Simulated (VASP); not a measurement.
# AlN (P6_3mc) in VASP: further runs

The runs below take AlN through elastic constants, with LDA.

Everything below comes from runs of VASP 6.6.1. Logs are shortened: lines on timing, memory, paths and dates and some standing lists are left out, and cuts for length are marked.

### Step 1. The cell of the first run

It takes space group P6_3mc (No. 186, hexagonal). The conventional cell has a = 3.076 Å, b = 3.076 Å, c = 4.955 Å, α = 90.00°, β = 90.00°, γ = 120.00°. Al (site symmetry 3m) has 4 N at 1.87 to 1.89 Å within 2.5 Å. N (site symmetry 3m) has 4 Al at 1.87 to 1.89 Å within 2.5 Å.

### Step 2. Elastic constants, LDA

Input file INCAR:

```
PREC = Accurate
ENCUT = 600
EDIFF = 1E-8
ISMEAR = 0
SIGMA = 0.01
LREAL = False
LASPH = True
NELM = 100
ALGO = Normal
ISIF = 3
LWAVE = False
LCHARG = False
NBANDS = 16
IBRION = 6
NFREE = 2
POTIM = 0.015
NSW = 1
```

Input file KPOINTS:

```
Automatic mesh
0
Gamma
  8 8 5
```

Input file POSCAR:

```
AlN
1.0
    3.0763685530      0.0000000000      0.0000000000
   -1.5381842765      2.6642133183      0.0000000000
    0.0000000000      0.0000000000      4.9550627584
Al N
2 2
Direct
    0.3333333333      0.6666666667      0.0006008042
    0.6666666667      0.3333333333      0.5006008042
    0.3333333333      0.6666666667      0.3813991958
    0.6666666667      0.3333333333      0.8813991958
```

Potentials or basis: VASP PAW LDA potentials, release 64 (Al, N).

Launch:

```bash
> cat potpaw_LDA.64/Al/POTCAR potpaw_LDA.64/N/POTCAR > POTCAR
> mpirun -np 1 vasp_std > vasp.out
```

OUTCAR:

```text
PREC = Accurate
   ENCUT = 600
   EDIFF = 1E-8
   ISMEAR = 0
   LREAL = False
   LASPH = True
   NELM = 100
   ISIF = 3
   IBRION = 6
   NFREE = 2
   POTIM = 0.015
   NSW = 1

 ion  position               nearest neighbor table
   1  0.333  0.667  0.001-   4 1.87   4 1.87   4 1.87   3 1.89   2 3.05   2 3.05   2 3.05   2 3.05
                             2 3.05   2 3.05
   2  0.667  0.333  0.501-   3 1.87   3 1.87   3 1.87   4 1.89   1 3.05   1 3.05   1 3.05   1 3.05
                             1 3.05   1 3.05
   3  0.333  0.667  0.381-   2 1.87   2 1.87   2 1.87   1 1.89
   4  0.667  0.333  0.881-   1 1.87   1 1.87   1 1.87   2 1.89

  LATTYP: Found a hexagonal cell.
 ALAT       =     3.0763685530
 C/A-ratio  =     1.6106856747

  Lattice vectors:

 A1 = (   3.0763685530,   0.0000000000,   0.0000000000)
 A2 = (  -1.5381842765,   2.6642133183,   0.0000000000)
 A3 = (   0.0000000000,   0.0000000000,   4.9550627584)

Analysis of symmetry for initial positions (statically):
=====================================================================
 Subroutine PRICEL returns:
 Original cell was already a primitive cell.

 Routine SETGRP: Setting up the symmetry group for a
 hexagonal supercell.

 Subroutine GETGRP returns: Found 12 space group operations
 (whereof  6 operations were pure point group operations)
 out of a pool of 24 trial point group operations.

The static configuration has the point symmetry C_3v.
 The point group associated with its full space group is C_6v.

Analysis of symmetry for dynamics (positions and initial velocities):
=====================================================================
 Subroutine PRICEL returns:
 Original cell was already a primitive cell.

 Routine SETGRP: Setting up the symmetry group for a
 hexagonal supercell.

 Subroutine GETGRP returns: Found 12 space group operations
 (whereof  6 operations were pure point group operations)
 out of a pool of 24 trial point group operations.

The dynamic configuration has the point symmetry C_3v.
 The point group associated with its full space group is C_6v.

 Subroutine INISYM returns: Found 12 space group operations
 (whereof  6 operations are pure point group operations),
 and found     1 'primitive' translations

----------------------------------------------------------------------------------------

                                     Primitive cell

  volume of cell :      40.6122

  direct lattice vectors                    reciprocal lattice vectors
     3.076368553  0.000000000  0.000000000     0.325058582  0.187672660  0.000000000
    -1.538184277  2.664213318  0.000000000     0.000000000  0.375345320  0.000000000
     0.000000000  0.000000000  4.955062758     0.000000000  0.000000000  0.201813791

  length of vectors
     3.076368553  3.076368553  4.955062758     0.375345320  0.375345320  0.201813791

  position of ions in fractional coordinates (direct lattice)
     0.333333333  0.666666667  0.000600804
     0.666666667  0.333333333  0.500600804
     0.333333333  0.666666667  0.381399196
     0.666666667  0.333333333  0.881399196

  ion indices of the primitive-cell ions
   primitive index   ion index
                 1           1
                 2           2
                 3           3
                 4           4

----------------------------------------------------------------------------------------

 KPOINTS: Automatic mesh

Automatic generation of k-mesh.
 Grid dimensions read from file:
 generate k-points for:    8    8    5

 Generating k-lattice:

  Cartesian coordinates                     Fractional coordinates (reciprocal lattice)
     0.040632323  0.023459082  0.000000000     0.125000000  0.000000000  0.000000000
     0.000000000  0.046918165  0.000000000     0.000000000  0.125000000  0.000000000
     0.000000000  0.000000000  0.040362758     0.000000000  0.000000000  0.200000000

  Length of vectors
     0.046918165  0.046918165  0.040362758

  Shift w.r.t. Gamma in fractional coordinates (k-lattice)
     0.000000000  0.000000000  0.000000000

 Subroutine IBZKPT returns following result:
 ===========================================

 Found     30 irreducible k-points:

[... 67 lines left out ...]
  Fermi-wavevector in a.u.,A,eV,Ry     =   1.200133  2.267922 19.596727  1.440319
  Thomas-Fermi vector in A             =   2.335977
   LORBIT       =      0    0 simple, 1 ext, 2 COOP (PROOUT), +10 PAW based schemes
   GGA     = CA    functional components
   LHFCALC =     F    Hartree Fock is set to
   AEXX    =    0.0000 exact exchange contribution
   IVDW    =     0    specifies the selected vdW correction
   LEPSILON=     F    determine dielectric tensor
   LRPA    =     F    only Hartree local field effects (RPA)
 finite differences with symmetry
 non-spin polarized calculation
 Gauss-broadening in eV      SIGMA  =   0.01
  energy-cutoff  :      600.00
  volume of cell :       40.61
 maximum number of plane-waves:      1387
 NGX is ok and might be reduce to    28
   NGX = 13   NGY = 13   NGZ = 19

--------------------------------------- Ionic step        1  -------------------------------------------

 number of electron      15.9999999 magnetization

 Free energy of the ion-electron system (eV)
  ---------------------------------------------------
  ext. energy  EPLUGINS =         0.00000000
  ---------------------------------------------------
  free energy    TOTEN  =       -32.83911748 eV

  energy without entropy =      -32.83911748  energy(sigma->0) =      -32.83911748

------------------------ aborting loop because EDIFF is reached ----------------------------------------

  FORCE on cell =-STRESS in cart. coord.  units (eV):
  Direction    XX          YY          ZZ          XY          YZ          ZX
  --------------------------------------------------------------------------------------
  -------------------------------------------------------------------------------------
  Total        0.6368395      0.6368395      0.1383177      0.0000000      0.0000000     -0.0000000
  in kB       25.1237280     25.1237280      5.4567229      0.0000000      0.0000000     -0.0000000
  external PRESSURE =      18.5680596 kB  Pullay stress =       0.0000000 kB
[... 95 lines left out ...]
  FREE ENERGIE OF THE ION-ELECTRON SYSTEM (eV)
  ---------------------------------------------------
  free  energy   TOTEN  =       -32.8150939236 eV

  energy  without entropy=      -32.8150939236  energy(sigma->0) =      -32.81509392

[... ionic steps 4 to 18 ...]

--------------------------------------- Ionic step       19  -------------------------------------------

 number of electron      15.9999999 magnetization

------------------------ aborting loop because EDIFF is reached ----------------------------------------
[... 71 lines left out ...]
--------------------------------------- Ionic step       21  -------------------------------------------

 number of electron      16.0000000 magnetization

 Free energy of the ion-electron system (eV)
  ---------------------------------------------------
  ext. energy  EPLUGINS =         0.00000000
  ---------------------------------------------------
  free energy    TOTEN  =       -32.83675970 eV

  energy without entropy =      -32.83675970  energy(sigma->0) =      -32.83675970

 E-fermi :   6.1936     XC(G=0): -11.3682

 val. band max:        6.1042009198   @ k =   0.0000   0.0000   0.0000
 cond. band min:      10.6343533318   @ k =   0.0000   0.0000   0.0000
 fundamental gap:      4.5301524120
 Fermi energy:         6.1935523477

 k-point     1 :       0.0000    0.0000    0.0000
  band No.  band energies     occupation
      1      -9.0377      2.00000
      2      -6.7524      2.00000
      3      -0.0428      2.00000
      4       5.3220      2.00000
      5       5.3220      2.00000
      6       5.9671      2.00000
[... 433 lines left out ...]
      3       0.7870      2.00000
      4       1.2134      2.00000
      5       4.0479      2.00000
      6       4.6050      2.00000
[... 8 lines left out ...]
     15      18.8108      0.00000
     16      20.0423      0.00000

 [... further k-points ...]

------------------------ aborting loop because EDIFF is reached ----------------------------------------

  FORCE on cell =-STRESS in cart. coord.  units (eV):
  Direction    XX          YY          ZZ          XY          YZ          ZX
  --------------------------------------------------------------------------------------
  -------------------------------------------------------------------------------------
  Total        0.5445566      0.5445566      0.3440741      0.0000000      0.0000000      0.0000000
  in kB       21.4831076     21.4831076     13.5739445      0.0000000      0.0000000      0.0000000
  external PRESSURE =      18.8467199 kB  Pullay stress =       0.0000000 kB
[... 19 lines left out ...]
  FREE ENERGIE OF THE ION-ELECTRON SYSTEM (eV)
  ---------------------------------------------------
  free  energy   TOTEN  =       -32.8367596979 eV

  energy  without entropy=      -32.8367596979  energy(sigma->0) =      -32.83675970

 INTERNAL STRAIN TENSORS FROM STRAINED CELLS
 ============================================

 INTERNAL STRAIN TENSOR FOR ION    1 for displacements in x,y,z  (eV/Angst):
          X           Y           Z          XY          YZ          ZX
  --------------------------------------------------------------------------------
  x     0.00000     0.00000     0.00000    -9.96920    -0.00000    -6.06034
  y   -10.00035    10.04019    -0.00000    -0.00004    -6.05495    -0.00001
  z    -6.24198    -6.24482    13.16183    -0.00036    -0.00611    -0.00021

 INTERNAL STRAIN TENSORS FROM DISPLACED ATOMS
 ============================================

 INTERNAL STRAIN TENSOR FOR ION    1 for displacements in x,y,z  (eV/Angst):
          X           Y           Z          XY          YZ          ZX
  --------------------------------------------------------------------------------
  x     0.00000     0.00000    -0.00000    -9.98932     0.00000    -6.05653
  y    -9.98932     9.98932     0.00000     0.00000    -6.05653     0.00000
  z    -6.21683    -6.21683    13.10686     0.00000     0.00000     0.00000

 INTERNAL STRAIN TENSOR FOR ION    4 for displacements in x,y,z  (eV/Angst):
          X           Y           Z          XY          YZ          ZX
  --------------------------------------------------------------------------------
  x     0.00000     0.00000     0.00000    11.55330    -0.00000     6.06001
  y    11.55330   -11.55330     0.00000     0.00000     6.06001     0.00000
  z     6.22534     6.22534   -13.10725     0.00000     0.00000     0.00000

 Eigenvectors and eigenvalues of the dynamical matrix
 ----------------------------------------------------

   1 f  =   22.093771 THz   138.819257 2PiTHz  736.968871 cm-1    91.372454 meV
             X         Y         Z           dx          dy          dz
     -0.000000  1.776142  0.002977    -0.000000   -0.000000   -0.008372
      1.538184  0.888071  2.480508    -0.000000    0.000000    0.008372
     -0.000000  1.776142  1.889857     0.000000   -0.000000    0.707057
      1.538184  0.888071  4.367388     0.000000   -0.000000   -0.707057
[... 71 lines left out ...]
  12 f/i=    0.001121 THz     0.007042 2PiTHz    0.037382 cm-1     0.004635 meV
             X         Y         Z           dx          dy          dz
     -0.000000  1.776142  0.002977     0.544840   -0.179879    0.000000
      1.538184  0.888071  2.480508     0.544840   -0.179879    0.000000
     -0.000000  1.776142  1.889857     0.392437   -0.129563    0.000000
      1.538184  0.888071  4.367388     0.392437   -0.129563    0.000000

--------------------------------------------------------------------------------------------------------

 ELASTIC MODULI CONTR FROM IONIC RELAXATION (kBar)
 Direction    XX          YY          ZZ          XY          YZ          ZX
 --------------------------------------------------------------------------------
 XX        -839.4384    388.8003    474.7194     -0.0000     -0.0000      0.0000
 YY         388.8003   -839.4384    474.7194     -0.0000     -0.0000     -0.0000
 ZZ         474.7194    474.7194  -1000.1753      0.0000     -0.0000      0.0000
 XY          -0.0000     -0.0000      0.0000   -614.1193     -0.0000      0.0000
 YZ          -0.0000      0.0000     -0.0000     -0.0000   -178.8195     -0.0000
 ZX           0.0000     -0.0000      0.0000     -0.0000     -0.0000   -178.8195
 --------------------------------------------------------------------------------

 TOTAL ELASTIC MODULI (kBar)
 Direction    XX          YY          ZZ          XY          YZ          ZX
 --------------------------------------------------------------------------------
 XX        4039.7284   1505.1712   1147.4391     -0.0000     -0.0000      0.0000
 YY        1505.1712   4039.7284   1147.4391     -0.0000     -0.0000     -0.0000
 ZZ        1147.4391   1147.4391   3839.6049      0.0000     -0.0000      0.0000
 XY          -0.0000     -0.0000      0.0000   1267.2786     -0.0000      0.0000
 YZ          -0.0000      0.0000     -0.0000     -0.0000   1137.1826     -0.0000
 ZX           0.0000     -0.0000      0.0000     -0.0000     -0.0000   1137.1826
 --------------------------------------------------------------------------------
```

Wall time 20 min (1 thread of Intel Xeon Platinum 8259CL at 2.50GHz (Skylake/Cascade Lake), shared host); peak memory 0.33 GiB.

What came out:

| Property | Result |
| --- | --- |
| Voigt bulk modulus | 219 GPa |
| Highest phonon frequency at Γ, LO-TO splitting left out | 737 cm⁻¹ |

Phonon frequencies in cm⁻¹ (negative: imaginary):
```tsv
q point	frequencies
(0.000, 0.000, 0.000)	0 0 0 238 238 559 632 681 681 691 691 737
```

Elastic tensor in Voigt notation (GPa, in the Cartesian axes of the cell as first typed):
```
406 153 116   0   0   0
153 406 116   0   0   0
116 116 385   0   0   0
  0   0   0 114   0   0
  0   0   0   0 114   0
  0   0   0   0   0 127
```

Clamped-ion elastic tensor (GPa):
```
490 114  69   0   0   0
114 490  69   0   0   0
 69  69 485   0   0   0
  0   0   0 132   0   0
  0   0   0   0 132   0
  0   0   0   0   0 188
```

Pressure term: the pressures along x, y and z are 2.5, 2.5 and 0.55 GPa, from the first "in kB" line of OUTCAR. By the convention of its IBRION = 6 tables, VASP leaves the pressure out of the nine constants of the upper-left block (C11, C12, …, C33). The slopes of stress against strain, which give the moduli and decide stability, include it. So each of those nine had the mean of the pressures along its two axes added, and the others, such as C44, are unchanged. For a stress that isn't hydrostatic this is approximate, and the constants may still be off by about 2 GPa. That makes C11 406 GPa in place of 404, and the Voigt bulk modulus 219 GPa in place of 217. The table in the OUTCAR excerpt is as VASP printed it.

Caveat: the cell is under stress, which shifts elastic constants.

[end of part 1 of 2]
